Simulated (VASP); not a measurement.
# WSe2 in VASP: further runs

WSe2 is run at these levels: PBE+D3(BJ); tasks: single point.

Everything below comes from runs of VASP 6.6.1. Logs are shortened: lines on timing, memory, paths and dates and some standing lists are left out, and cuts for length are marked.

## (1) The cell of the first run

The cell holds a slab with vacuum, 6 atoms: a = 3.244 Å, b = 3.244 Å, c = 24.456 Å, α = 90.00°, β = 90.00°, γ = 120.00°.

## (2) Single point, PBE+D3(BJ)

Input file INCAR:

```
SYSTEM = WSe2
PREC = Accurate
ENCUT = 400
EDIFF = 1E-6
ISMEAR = 0
SIGMA = 0.1
LREAL = .FALSE.
LASPH = .TRUE.
NELM = 120
ALGO = Normal
ISIF = 2
LWAVE = .FALSE.
LCHARG = .TRUE.
LDIPOL = .TRUE.
IDIPOL = 3
DIPOL = 0.5 0.5 0.408
GGA = PE
IVDW = 12
LELF = .TRUE.
LVHAR = .TRUE.
LVACPOTAV = .TRUE.
NBANDS = 35
GGA_COMPAT = .FALSE.
NELMDL = -8
```

Input file KPOINTS:

```
regular mesh
0
G
  12 12 1
  0 0 0
```

Input file POSCAR:

```
WSe2
1.0
    3.2437854549      0.0000000000      0.0000000000
   -1.6218927274      2.8092006084      0.0000000000
    0.0000000000      0.0000000000     24.4564927163
W Se
2 4
Direct
    0.0000000000      0.0000000000      0.2551111172
   -0.3333333333      0.3333333333      0.5612975538
    0.3333333333      0.6666666667      0.3262220160
    0.6666666667      0.3333333333      0.1840002184
    0.0000000000      1.0000000000      0.6324084527
    0.3333333333      0.6666666667      0.4901866550
```

Potentials or basis: VASP PAW PBE potentials, release 64 (W_sv, Se).

Launch:

```console
> cat potpaw_PBE.64/W_sv/POTCAR potpaw_PBE.64/Se/POTCAR > POTCAR
> mpirun -np 1 vasp_std > vasp.out
```

OUTCAR:

```text
SYSTEM = WSe2
   PREC = Accurate
   ENCUT = 400
   EDIFF = 1E-6
   ISMEAR = 0
   LREAL = .FALSE.
   LASPH = .TRUE.
   NELM = 120
   ISIF = 2
   GGA = PE
   IVDW = 12
   NELMDL = -8
 IVDW          = 12

 ion  position               nearest neighbor table
   1  0.000  0.000  0.255-   3 2.56   4 2.56   4 2.56   3 2.56   4 2.56   3 2.56
   2  0.667  0.333  0.561-   6 2.56   6 2.56   6 2.56   5 2.56   5 2.56   5 2.56
   3  0.333  0.667  0.326-   1 2.56   1 2.56   1 2.56
   4  0.667  0.333  0.184-   1 2.56   1 2.56   1 2.56
   5  0.000  0.000  0.632-   2 2.56   2 2.56   2 2.56
   6  0.333  0.667  0.490-   2 2.56   2 2.56   2 2.56

  LATTYP: Found a hexagonal cell.
 ALAT       =     3.2437854549
 C/A-ratio  =     7.5394914541

  Lattice vectors:

 A1 = (   3.2437854549,   0.0000000000,   0.0000000000)
 A2 = (  -1.6218927274,   2.8092006084,   0.0000000000)
 A3 = (   0.0000000000,   0.0000000000,  24.4564927163)

Analysis of symmetry for initial positions (statically):
=====================================================================
 Subroutine PRICEL returns:
 Original cell was already a primitive cell.

 Routine SETGRP: Setting up the symmetry group for a
 hexagonal supercell.

 Subroutine GETGRP returns: Found 12 space group operations
 (whereof  6 operations were pure point group operations)
 out of a pool of 24 trial point group operations.

The static configuration has the point symmetry C_3v.
 The point group associated with its full space group is D_3d.

Analysis of symmetry for dynamics (positions and initial velocities):
=====================================================================
 Subroutine PRICEL returns:
 Original cell was already a primitive cell.

 Routine SETGRP: Setting up the symmetry group for a
 hexagonal supercell.

 Subroutine GETGRP returns: Found 12 space group operations
 (whereof  6 operations were pure point group operations)
 out of a pool of 24 trial point group operations.

The dynamic configuration has the point symmetry C_3v.
 The point group associated with its full space group is D_3d.

 Subroutine INISYM returns: Found 12 space group operations
 (whereof  6 operations are pure point group operations),
 and found     1 'primitive' translations

----------------------------------------------------------------------------------------

                                     Primitive cell

  volume of cell :     222.8584

  direct lattice vectors                    reciprocal lattice vectors
     3.243785455  0.000000000  0.000000000     0.308281794  0.177986577  0.000000000
    -1.621892727  2.809200608  0.000000000     0.000000000  0.355973154  0.000000000
     0.000000000  0.000000000 24.456492716     0.000000000  0.000000000  0.040888937

  length of vectors
     3.243785455  3.243785455 24.456492716     0.355973154  0.355973154  0.040888937

  position of ions in fractional coordinates (direct lattice)
     0.000000000  0.000000000  0.255111117
     0.666666667  0.333333333  0.561297554
     0.333333333  0.666666667  0.326222016
     0.666666667  0.333333333  0.184000218
     0.000000000  0.000000000  0.632408453
     0.333333333  0.666666667  0.490186655

  ion indices of the primitive-cell ions
   primitive index   ion index
                 1           1
                 2           2
                 3           3
                 4           4
                 5           5
                 6           6

----------------------------------------------------------------------------------------

 KPOINTS: regular mesh

Automatic generation of k-mesh.
 Grid dimensions read from file:
 generate k-points for:   12   12    1

 Generating k-lattice:

  Cartesian coordinates                     Fractional coordinates (reciprocal lattice)
     0.025690150  0.014832215  0.000000000     0.083333333  0.000000000  0.000000000
     0.000000000  0.029664429  0.000000000     0.000000000  0.083333333  0.000000000
     0.000000000  0.000000000  0.040888937     0.000000000  0.000000000  1.000000000

  Length of vectors
     0.029664429  0.029664429  0.040888937

  Shift w.r.t. Gamma in fractional coordinates (k-lattice)
     0.000000000  0.000000000  0.000000000

 Subroutine IBZKPT returns following result:
 ===========================================

 Found     19 irreducible k-points:

 Following reciprocal coordinates:
            Coordinates               Weight
  0.000000  0.000000  0.000000      1.000000
  0.083333 -0.000000  0.000000      6.000000
  0.166667  0.000000  0.000000      6.000000
  0.250000  0.000000  0.000000      6.000000
  0.333333  0.000000  0.000000      6.000000
  0.416667  0.000000  0.000000      6.000000
[... 11 lines left out ...]
  0.333333  0.250000  0.000000     12.000000
  0.333333  0.333333  0.000000      2.000000
   k-points           NKPTS =     19   k-points in BZ     NKDIM =     19   number of bands    NBANDS=     35
   number of dos      NEDOS =    301   number of ions     NIONS =      6
   total plane-waves  NPLWV =  92160
   dimension x,y,z NGX =    24 NGY =   24 NGZ =  160
   dimension x,y,z NGXF=    48 NGYF=   48 NGZF=  320
   ions per type =               2   4
   NGX,Y,Z   is equivalent  to a cutoff of  12.30, 12.30, 10.88 a.u.
   NGXF,Y,Z  is equivalent  to a cutoff of  24.60, 24.60, 21.75 a.u.
 SYSTEM =  WSe2
   PREC   = accura    normal or accurate (medium, high low for compatibility)
   ISTART =      0    job   : 0-new  1-cont  2-samecut
   ICHARG =      2    charge: 1-file 2-atom 10-const
   ISPIN  =      1    spin polarized calculation?
   LNONCOLLINEAR =      F non collinear calculations
   LSORBIT =      F    spin-orbit coupling
   LASPH  =      T    aspherical Exc in radial PAW
   ENCUT  =  400.0 eV  29.40 Ry    5.42 a.u.   5.29  5.29 39.88*2*pi/ulx,y,z
   NELM   =    120;   NELMIN=  2; NELMDL= -8     # of ELM steps
   EDIFF  = 0.1E-05   stopping-criterion for ELM
   LREAL  =      F    real-space projection
   EDIFFG = 0.1E-04   stopping-criterion for IOM
   NSW    =      0    number of steps for IOM
   IBRION =     -1    ionic relax: 0-MD 1-quasi-New 2-CG
   NFREE  =      0    steps in history (QN), initial steepest desc. (CG)
   ISIF   =      2    stress and relaxation
   ISYM   =      2    0-nonsym 1-usesym 2-fastsym
   POTIM  = 0.5000    time-step for ionic-motion
   TEBEG  =    0.0;   TEEND  =   0.0 temperature during run
   PSTRESS=    0.0 pullay stress
   NELECT =      52.0000    total number of electrons
   NUPDOWN=      -1.0000    fix difference up-down
   EMIN   =  10.00;   EMAX   =-10.00  energy-range for DOS
   EFERMI =   0.00;   METHOD = LEGACY
   ISMEAR =     0;   SIGMA  =   0.10  broadening in eV -4-tet -1-fermi 0-gaus
   EFERMI_NEDOS =   21; number of points for ismear=-14 and -15
   IALGO  =     38    algorithm
   IMIX   =      4    mixing-type and parameters
     AMIX     =   0.40;   BMIX     =  1.00
     AMIX_MAG =   1.60;   BMIX_MAG =  1.00
  volume/ion in A,a.u.               =      37.14       250.65
  Fermi-wavevector in a.u.,A,eV,Ry     =   1.007859  1.904577 13.820511  1.015779
  Thomas-Fermi vector in A             =   2.140690
   LORBIT       =      0    0 simple, 1 ext, 2 COOP (PROOUT), +10 PAW based schemes
   GGA     = PE    functional components
   LHFCALC =     F    Hartree Fock is set to
   AEXX    =    0.0000 exact exchange contribution
   IVDW    =    12    specifies the selected vdW correction
   LEPSILON=     F    determine dielectric tensor
   LRPA    =     F    only Hartree local field effects (RPA)
 non-spin polarized calculation
 Gauss-broadening in eV      SIGMA  =   0.10
  energy-cutoff  :      400.00
  volume of cell :      222.86
 maximum number of plane-waves:      4073
 NGX is ok and might be reduce to    24
   NGX = 11   NGY = 11   NGZ = 79

 dipolmoment           0.000000      0.000000      0.000121 electrons x Angstroem

 number of electron      52.0000003 magnetization

 dipolmoment           0.000000      0.000000     -0.000001 electrons x Angstroem

 Free energy of the ion-electron system (eV)
  ---------------------------------------------------
  ext. energy  EPLUGINS =         0.00000000
  ---------------------------------------------------
  free energy    TOTEN  =       -41.66815592 eV

  energy without entropy =      -41.65760579  energy(sigma->0) =      -41.66288086

 E-fermi :   1.7064     XC(G=0):  -6.4105

 val. band max:        1.6920309107   @ k =   0.1667   0.1667   0.0000
 cond. band min:       1.7642274773   @ k =   0.2500   0.2500   0.0000
 fundamental gap:      0.0721965666
 Fermi energy:         1.7064235826

 k-point     1 :       0.0000    0.0000    0.0000
  band No.  band energies     occupation
      1     -73.0938      2.00000
      2     -73.0938      2.00000
      3     -37.2856      2.00000
      4     -37.2855      2.00000
      5     -37.2183      2.00000
      6     -37.2183      2.00000
[... 27 lines left out ...]
     34       5.2431      0.00000
     35       5.3271      0.00000

 k-point     2 :       0.0833   -0.0000    0.0000
  band No.  band energies     occupation
      1     -73.0930      2.00000
      2     -73.0930      2.00000
      3     -37.2822      2.00000
      4     -37.2822      2.00000
      5     -37.2362      2.00000
      6     -37.2362      2.00000
[... 27 lines left out ...]
     34       5.1719      0.00000
     35       5.5422      0.00000

 k-point     3 :       0.1667    0.0000    0.0000
  band No.  band energies     occupation
      1     -73.0907      2.00000
      2     -73.0907      2.00000
      3     -37.2850      2.00000
      4     -37.2850      2.00000
      5     -37.2730      2.00000
      6     -37.2730      2.00000
[... 27 lines left out ...]
     34       5.0938      0.00000
     35       5.9943      0.00000
[... 533 lines left out ...]
 k-point    18 :       0.3333    0.2500    0.0000
  band No.  band energies     occupation
      1     -73.0801      2.00000
      2     -73.0801      2.00000
      3     -37.4332      2.00000
      4     -37.4332      2.00000
      5     -37.3585      2.00000
      6     -37.3585      2.00000
[... 27 lines left out ...]
     34       5.5959      0.00000
     35       6.7939      0.00000

 k-point    19 :       0.3333    0.3333    0.0000
  band No.  band energies     occupation
      1     -73.0797      2.00000
      2     -73.0797      2.00000
      3     -37.4013      2.00000
      4     -37.4013      2.00000
      5     -37.4013      2.00000
      6     -37.4013      2.00000
[... 27 lines left out ...]
     34       5.2136      0.00000
     35       6.4733      0.00000

------------------------ aborting loop because EDIFF is reached ----------------------------------------

 Edisp (eV)   -2.27064

 E8    (eV) :    -1.0454

  FORCE on cell =-STRESS in cart. coord.  units (eV):
  Direction    XX          YY          ZZ          XY          YZ          ZX
  --------------------------------------------------------------------------------------
  -------------------------------------------------------------------------------------
  Total      -0.00417    -0.00417    -0.42391    -0.00000     0.00000    -0.00000
  in kB      -0.02996    -0.02996    -3.04761    -0.00000     0.00000    -0.00000
  external pressure =       -1.04 kB  Pullay stress =        0.00 kB

 VOLUME and BASIS-vectors are now :
 -----------------------------------------------------------------------------
  energy-cutoff  :      400.00
  volume of cell :      222.86
      direct lattice vectors                 reciprocal lattice vectors
     3.243785455  0.000000000  0.000000000     0.308281794  0.177986577  0.000000000
    -1.621892727  2.809200608  0.000000000     0.000000000  0.355973154  0.000000000
     0.000000000  0.000000000 24.456492716     0.000000000  0.000000000  0.040888937

 POSITION                                       TOTAL-FORCE (eV/Angst)
 -----------------------------------------------------------------------------------
      0.00000      0.00000      6.23912         0.000000     -0.000000      0.028352
      1.62189      0.93640     13.72737        -0.000000      0.000000     -0.028352
     -0.00000      1.87280      7.97825        -0.000000      0.000000      0.117742
      1.62189      0.93640      4.50000        -0.000000      0.000000     -0.031275
      0.00000      0.00000     15.46649         0.000000      0.000000      0.031275
     -0.00000      1.87280     11.98825         0.000000     -0.000000     -0.117742
 -----------------------------------------------------------------------------------
    total drift:                               -0.000000      0.000000      0.000186

  FREE ENERGIE OF THE ION-ELECTRON SYSTEM (eV)
  ---------------------------------------------------
  free  energy   TOTEN  =       -43.9387930723 eV

  energy  without entropy=      -43.9282429484  energy(sigma->0) =      -43.93351801

 vacuum level on the upper side and lower side of the slab         6.049         6.049
```

Wall time 3.3 min (1 thread of Intel Xeon 8481C, shared host); peak memory 0.34 GiB.

What came out:

```
Free energy                : -43.9388 eV
Largest force              : 0.118 eV/Å
Band gap on the k mesh     : zero (bands 26 and 27 overlap by 0.40 eV)
Dispersion energy per atom : -0.378 eV
```

Forces on the atoms (eV/Å):
```
W    0.000  0.000  0.028
W    0.000  0.000 -0.028
Se   0.000  0.000  0.118
Se   0.000  0.000 -0.031
Se   0.000  0.000  0.031
Se   0.000  0.000 -0.118
```

Caveat: spin-orbit coupling is left out, which moves the levels of the heavy elements.

## (3) Single point, PBE+D3(BJ) (layers slid over each other)

Input file INCAR:

```
SYSTEM = WSe2
ALGO = Normal
DIPOL = 0.5 0.5 0.394
EDIFF = 1E-6
ENCUT = 400
GGA = PE
GGA_COMPAT = .False.
IDIPOL = 3
ISIF = 2
ISMEAR = 0
IVDW = 12
LASPH = .True.
LCHARG = .False.
LDIPOL = .True.
LREAL = .False.
LWAVE = .False.
NBANDS = 35
NELM = 120
NELMDL = -8
PREC = Accurate
SIGMA = 0.1
```

Input file KPOINTS:

```
k-points
0
Gamma
  12 12 1
  0 0 0
```

Input file POSCAR:

```
WSe2
1.0
    3.2437854549      0.0000000000      0.0000000000
   -1.6218927274      2.8092006084      0.0000000000
    0.0000000000      0.0000000000     24.4564927163
W Se
2 4
Direct
    0.0000000000      0.0000000000      0.2551111172
    0.3333333333     -0.3333333333      0.5334930764
    0.3333333333      0.6666666667      0.3262220160
    0.6666666667      0.3333333333      0.1840002184
    0.6666666667      0.3333333333      0.6046039752
    1.0000000000      0.0000000000      0.4623821776
```

Potentials or basis: VASP PAW PBE potentials, release 64 (W_sv, Se).

Launch:

```console
> cat potpaw_PBE.64/W_sv/POTCAR potpaw_PBE.64/Se/POTCAR > POTCAR
> mpirun -np 1 vasp_std > vasp.out
```

Wall time 3.1 min (1 thread of Intel Xeon 8481C, shared host); peak memory 0.34 GiB.

Results (log left out):

```
Free energy                : -44.0679 eV
Largest force              : 0.152 eV/Å
Band gap on the k mesh     : zero (bands 26 and 27 overlap by 0.46 eV)
Dispersion energy per atom : -0.398 eV
```

Forces on the atoms (eV/Å):
```
W    0.000  0.000  0.020
W    0.000  0.000 -0.020
Se   0.000  0.000  0.152
Se   0.000  0.000 -0.002
Se   0.000  0.000  0.002
Se   0.000  0.000 -0.152
```

Levels at points of the mesh, in eV from the Fermi level:
```
           k point  band 24  band 25  band 26  band 27  band 28  band 29
(0.00, 0.00, 0.00)    -0.56    -0.56    -0.56     0.42     0.42     0.47
(0.50, 0.00, 0.00)    -2.34    -1.36    -1.26     1.74     1.74     1.91
```

Caveat: the cell differs from its parent crystal (layers slid over each other); spin-orbit coupling is left out, which moves the levels of the heavy elements.

The gap in the log of VASP goes by the Fermi energy; the results here count the filled bands.